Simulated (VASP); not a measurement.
# B2Se (Fd-3m) in VASP: relaxation of cell and atoms with PBE

Aim: the relaxation of cell and atoms of B2Se with PBE.

All numbers are computed with VASP 6.6.1; they aren't measurements. Logs are shortened: lines on timing, memory, paths and dates and some standing lists are left out, and cuts for length are marked.

## Step 1: The cell of the first run

Symmetry: Fd-3m, No. 227, cubic system. Conventional cell: a = 6.360 Å, b = 6.360 Å, c = 6.360 Å, α = 90.00°, β = 90.00°, γ = 90.00°. Within 3.0 Å of B (site symmetry -3m) lie 6 B at 2.25 Å and 6 Se at 2.64 Å. Within 3.5 Å of Se (site symmetry -43m) lie 12 B at 2.64 Å and 4 Se at 2.75 Å.

The cell was generated, and may not be a known phase.

## Step 2: Relaxation of cell and atoms, PBE

File INCAR:

```
ALGO = Normal ; EDIFF = 1E-7
EDIFFG = -0.01 ; ENCUT = 500
GGA = PE ; GGA_COMPAT = False
IBRION = 2 ; ISIF = 3
ISMEAR = 0 ; LASPH = True
LCHARG = False ; LREAL = False
LWAVE = False ; NELM = 120
NELMIN = 4 ; NSW = 100
PREC = Accurate ; SIGMA = 0.1
```

File KPOINTS:

```
k-points
0
Gamma
  10 10 10
```

File POSCAR:

```
B2Se
1.0
    0.0000000000      3.1797584589      3.1797584589
    3.1797584589      0.0000000000      3.1797584589
    3.1797584589      3.1797584589      0.0000000000
B Se
4 2
Direct
    0.6250000000      0.6250000000      0.6250000000
    0.1250000000      0.6250000000      0.6250000000
    0.6250000000      0.1250000000      0.6250000000
    0.6250000000      0.6250000000      0.1250000000
    0.0000000000      0.0000000000      0.0000000000
    0.2500000000      0.2500000000      0.2500000000
```

Potentials or basis: VASP PAW PBE potentials, release 64 (B, Se).

The run is started by

```bash
cat potpaw_PBE.64/B/POTCAR potpaw_PBE.64/Se/POTCAR > POTCAR
mpirun -np 1 vasp_std > vasp.out
```

OUTCAR:

```text
EDIFF = 1E-7
   EDIFFG = -0.01
   ENCUT = 500
   GGA = PE
   IBRION = 2
   ISIF = 3
   ISMEAR = 0
   LASPH = True
   LREAL = False
   NELM = 120
   NELMIN = 4
   NSW = 100
   PREC = Accurate

 ion  position               nearest neighbor table
   1  0.625  0.625  0.625-
   2  0.125  0.625  0.625-
   3  0.625  0.125  0.625-
   4  0.625  0.625  0.125-
   5  0.000  0.000  0.000-   6 2.75   6 2.75   6 2.75   6 2.75
   6  0.250  0.250  0.250-   5 2.75   5 2.75   5 2.75   5 2.75

  LATTYP: Found a face centered cubic cell.
 ALAT       =     6.3595169178

  Lattice vectors:

 A1 = (   0.0000000000,   3.1797584589,   3.1797584589)
 A2 = (   3.1797584589,   0.0000000000,   3.1797584589)
 A3 = (   3.1797584589,   3.1797584589,   0.0000000000)

Analysis of symmetry for initial positions (statically):
=====================================================================
 Subroutine PRICEL returns:
 Original cell was already a primitive cell.

 Routine SETGRP: Setting up the symmetry group for a
 face centered cubic supercell.

 Subroutine GETGRP returns: Found 48 space group operations
 (whereof 24 operations were pure point group operations)
 out of a pool of 48 trial point group operations.

The static configuration has the point symmetry T_d .
 The point group associated with its full space group is O_h .

Analysis of symmetry for dynamics (positions and initial velocities):
=====================================================================
 Subroutine PRICEL returns:
 Original cell was already a primitive cell.

 Routine SETGRP: Setting up the symmetry group for a
 face centered cubic supercell.

 Subroutine GETGRP returns: Found 48 space group operations
 (whereof 24 operations were pure point group operations)
 out of a pool of 48 trial point group operations.

The dynamic configuration has the point symmetry T_d .
 The point group associated with its full space group is O_h .

 Subroutine INISYM returns: Found 48 space group operations
 (whereof 24 operations are pure point group operations),
 and found     1 'primitive' translations

----------------------------------------------------------------------------------------

                                     Primitive cell

  volume of cell :      64.3002

  direct lattice vectors                    reciprocal lattice vectors
     0.000000000  3.179758459  3.179758459    -0.157244648  0.157244648  0.157244648
[... 100 lines left out ...]
   ISIF   =      3    stress and relaxation
   ISYM   =      2    0-nonsym 1-usesym 2-fastsym
   POTIM  = 0.5000    time-step for ionic-motion
   TEBEG  =    0.0;   TEEND  =   0.0 temperature during run
   PSTRESS=    0.0 pullay stress
   NELECT =      24.0000    total number of electrons
   NUPDOWN=      -1.0000    fix difference up-down
   EMIN   =  10.00;   EMAX   =-10.00  energy-range for DOS
   EFERMI =   0.00;   METHOD = LEGACY
   ISMEAR =     0;   SIGMA  =   0.10  broadening in eV -4-tet -1-fermi 0-gaus
   EFERMI_NEDOS =   21; number of points for ismear=-14 and -15
   IALGO  =     38    algorithm
   IMIX   =      4    mixing-type and parameters
     AMIX     =   0.40;   BMIX     =  1.00
     AMIX_MAG =   1.60;   BMIX_MAG =  1.00
  volume/ion in A,a.u.               =      10.72        72.32
  Fermi-wavevector in a.u.,A,eV,Ry     =   1.178712  2.227443 18.903424  1.389362
  Thomas-Fermi vector in A             =   2.315036
   LORBIT       =      0    0 simple, 1 ext, 2 COOP (PROOUT), +10 PAW based schemes
   GGA     = PE    functional components
   LHFCALC =     F    Hartree Fock is set to
   AEXX    =    0.0000 exact exchange contribution
   IVDW    =     0    specifies the selected vdW correction
   LEPSILON=     F    determine dielectric tensor
   LRPA    =     F    only Hartree local field effects (RPA)
 conjugate gradient relaxation of ions
 non-spin polarized calculation
 Gauss-broadening in eV      SIGMA  =   0.10
  energy-cutoff  :      500.00
  volume of cell :       64.30
 maximum number of plane-waves:      1660
 NGX is ok and might be reduce to    36
   NGX = 17   NGY = 17   NGZ = 17

 number of electron      23.9999998 magnetization

 Free energy of the ion-electron system (eV)
  ---------------------------------------------------
  ext. energy  EPLUGINS =         0.00000000
  ---------------------------------------------------
  free energy    TOTEN  =       -21.74216728 eV

  energy without entropy =      -21.73125758  energy(sigma->0) =      -21.73671243

 E-fermi :   7.8722     XC(G=0): -11.7937

 val. band max:        7.8706593704   @ k =  -0.3000   0.4000   0.2000
 cond. band min:       7.8850808742   @ k =   0.5000   0.4000   0.0000
 fundamental gap:      0.0144215038
 Fermi energy:         7.8722237323

 k-point     1 :       0.0000    0.0000    0.0000
  band No.  band energies     occupation
      1     -10.0034      2.00000
      2      -3.8130      2.00000
      3      -0.4000      2.00000
      4       1.6007      2.00000
      5       1.6007      2.00000
      6       1.6007      2.00000
[... 433 lines left out ...]
      3      -2.6243      2.00000
      4      -1.4743      2.00000
      5      -0.9682      2.00000
      6      -0.1676      2.00000
[... 8 lines left out ...]
     15       8.9165      0.00000
     16       9.1526      0.00000

 [... further k-points ...]

------------------------ aborting loop because EDIFF is reached ----------------------------------------

  FORCE on cell =-STRESS in cart. coord.  units (eV):
  Direction    XX          YY          ZZ          XY          YZ          ZX
  --------------------------------------------------------------------------------------
  -------------------------------------------------------------------------------------
  Total       -0.0165518     -0.0165518     -0.0165518      0.0000000      0.0000000      0.0000000
  in kB       -0.4124224     -0.4124224     -0.4124224      0.0000000      0.0000000      0.0000000
  external PRESSURE =      -0.4124224 kB  Pullay stress =       0.0000000 kB

 VOLUME and BASIS-vectors are now :
 -----------------------------------------------------------------------------
  energy-cutoff  :      500.00
  volume of cell :       64.30
      direct lattice vectors                 reciprocal lattice vectors
     0.000000000  3.179758459  3.179758459    -0.157244648  0.157244648  0.157244648
     3.179758459  0.000000000  3.179758459     0.157244648 -0.157244648  0.157244648
     3.179758459  3.179758459  0.000000000     0.157244648  0.157244648 -0.157244648

 POSITION                                       TOTAL-FORCE (eV/Angst)
 -----------------------------------------------------------------------------------
      3.97470      3.97470      3.97470        -0.000000      0.000000      0.000000
      3.97470      2.38482      2.38482        -0.000000      0.000000      0.000000
      2.38482      3.97470      2.38482        -0.000000      0.000000      0.000000
      2.38482      2.38482      3.97470        -0.000000      0.000000      0.000000
      0.00000      0.00000      0.00000         0.000000      0.000000      0.000000
      1.58988      1.58988      1.58988        -0.000000     -0.000000     -0.000000
 -----------------------------------------------------------------------------------
    total drift:                               -0.000000     -0.000000      0.000000

  FREE ENERGIE OF THE ION-ELECTRON SYSTEM (eV)
  ---------------------------------------------------
  free  energy   TOTEN  =       -21.7421672790 eV

  energy  without entropy=      -21.7312575785  energy(sigma->0) =      -21.73671243

 reached required accuracy - stopping structural energy minimisation
```

OSZICAR:

```text
N       E                     dE             d eps       ncg     rms          rms(c)
DAV:   1     0.681935749433E+02    0.68194E+02   -0.10996E+04  1504   0.131E+03
DAV:   2    -0.184418697115E+02   -0.86635E+02   -0.84782E+02  1992   0.200E+02
DAV:   3    -0.225990671415E+02   -0.41572E+01   -0.40563E+01  2168   0.413E+01
DAV:   4    -0.226360842229E+02   -0.37017E-01   -0.36956E-01  1792   0.416E+00
DAV:   5    -0.226367361517E+02   -0.65193E-03   -0.65162E-03  2176   0.388E-01    0.989E+00
DAV:   6    -0.217359860280E+02    0.90075E+00   -0.56996E+00  2104   0.105E+01    0.559E+00
DAV:   7    -0.217469951964E+02   -0.11009E-01   -0.38021E-01  1632   0.432E+00    0.404E+00
DAV:   8    -0.217478347336E+02   -0.83954E-03   -0.80671E-02  2032   0.154E+00    0.616E-01
DAV:   9    -0.217420405970E+02    0.57941E-02   -0.28511E-02  2056   0.817E-01    0.629E-02
DAV:  10    -0.217421919110E+02   -0.15131E-03   -0.21384E-03  1848   0.300E-01    0.541E-02
DAV:  11    -0.217421711518E+02    0.20759E-04   -0.52207E-05  2000   0.425E-02    0.275E-02
DAV:  12    -0.217421673715E+02    0.37803E-05   -0.25217E-05  1944   0.253E-02    0.328E-03
DAV:  13    -0.217421672790E+02    0.92473E-07   -0.93129E-07  1776   0.673E-03
   1 F= -.21742167E+02 E0= -.21736712E+02  d E =-.217422E+02
```

Run time: 43 s. Hardware: 1 thread of Intel Xeon (Emerald Rapids), shared host; peak memory 0.22 GiB.

Results:

```
Free energy             : -21.7422 eV
Pressure after relaxing : 0.0 GPa
Band gap on the k mesh  : zero (bands 12 and 13 overlap by 3.06 eV)
```

Final structure:
```cif
data_structure
_symmetry_space_group_name_H-M 'P 1'
_symmetry_Int_Tables_number 1
_cell_length_a 4.4969
_cell_length_b 4.4969
_cell_length_c 4.4969
_cell_angle_alpha 60.000
_cell_angle_beta 60.000
_cell_angle_gamma 60.000
_cell_volume 64.30
loop_
_atom_site_label
_atom_site_type_symbol
_atom_site_fract_x
_atom_site_fract_y
_atom_site_fract_z
_atom_site_occupancy
B1 B 0.62500 0.62500 0.62500 1
B2 B 0.12500 0.62500 0.62500 1
B3 B 0.62500 0.12500 0.62500 1
B4 B 0.62500 0.62500 0.12500 1
Se1 Se 0.00000 0.00000 0.00000 1
Se2 Se 0.25000 0.25000 0.25000 1
```

Caveat: the relaxation stopped at its first step, so nothing moved.
